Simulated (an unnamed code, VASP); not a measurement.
# Fe: VASP beside the unnamed code

Contents of INCAR:

```
SYSTEM = Fe
ALGO = Normal
EDIFF = 1E-6
ENCUT = 600
GGA_COMPAT = .FALSE.
ISIF = 2
ISMEAR = 1
ISPIN = 2
LASPH = .TRUE.
LCHARG = .FALSE.
LMAXMIX = 4
LORBIT = 11
LREAL = .FALSE.
LWAVE = .FALSE.
MAGMOM = 1.988
NBANDS = 18
NELM = 200
PREC = Accurate
SIGMA = 0.2
```

KPOINTS

```
k-points
0
G
  16 16 16
  0 0 0
```

The input POSCAR:

```
Fe
1.0
   -1.3745984210      1.3745984210      1.3745984210
    1.3745984210     -1.3745984210      1.3745984210
    1.3745984210      1.3745984210     -1.3745984210
Fe
1
Direct
    0.0000000000      0.0000000000      0.0000000000
```

Input for the unnamed code:

```yaml
crystal:
  lattice:
    - [-1.374598421, 1.374598421, 1.374598421]
    - [1.374598421, -1.374598421, 1.374598421]
    - [1.374598421, 1.374598421, -1.374598421]
  atoms:
    - { symbol: Fe, position: [0.0, 0.0, 0.0], spin: 1.988 }
hamiltonian:
  xc: lda
  pseudopotentials:
    kind: paw
    paw:
      Fe: "pseudopotentials/Fe.paw"
basis:
  ecutwfc: 420
  fft_grid_basis: typed
kpoints:
  mp_grid: { grid: [16, 16, 16], shift: [0, 0, 0] }
magnetization:
  spin_polarized: true
scf:
  occupations: { method: methfessel_paxton, width: 0.2 }
  lower_state_search: "off"
output:
  stress: true
```

Alike in both runs: task single point; functional LDA; k mesh 16 × 16 × 16; occupations methfessel-paxton of order 1, width 0.2 eV; collinear spin.

```csv
,VASP,unnamed code
version,VASP 6.6.1,unnamed code
potentials or method,"VASP PAW LDA potentials, release 64 (Fe_sv), cutoff 600 eV","plane waves (420 eV) with PAW, scalar-relativistic"
valence electrons in the cell,16,16
```

```tsv
	VASP	unnamed code	unnamed code less VASP
pressure (GPa)	-4.3	0.1	+4.36
net moment per atom (μB)	1.94	1.98	+0.040
size of the moment on the site where the two differ most (μB)	1.90	1.98	+0.076
```

LDA's correlation is that of Perdew and Zunger in VASP and of Perdew and Wang (1992) in the unnamed code. Site moments also hang on the region over which each program counts them. One of these differences is far larger than is usual between the two programs; its cause wasn't traced. The unnamed code's warnings: stability check not made.

Time and hardware:

|  | VASP | unnamed code |
| --- | --- | --- |
| wall time | not given | 2.4 s |
| run on | 1 core | 2 threads |
| processor | Intel Xeon Platinum 8375C (Ice Lake) | Arm Neoverse V1 |
| launch command | `mpirun -np 1 vasp_std > vasp.out` | `dft run input.yaml --threads 2 --pin off --max-ram 5120MiB --backend cpu --events-out ev --progress --plain --runs-dir out` |

Each run was timed once on a shared host, so it is rough. A run may also have computed things that aren't shown. The unnamed code was a development build.
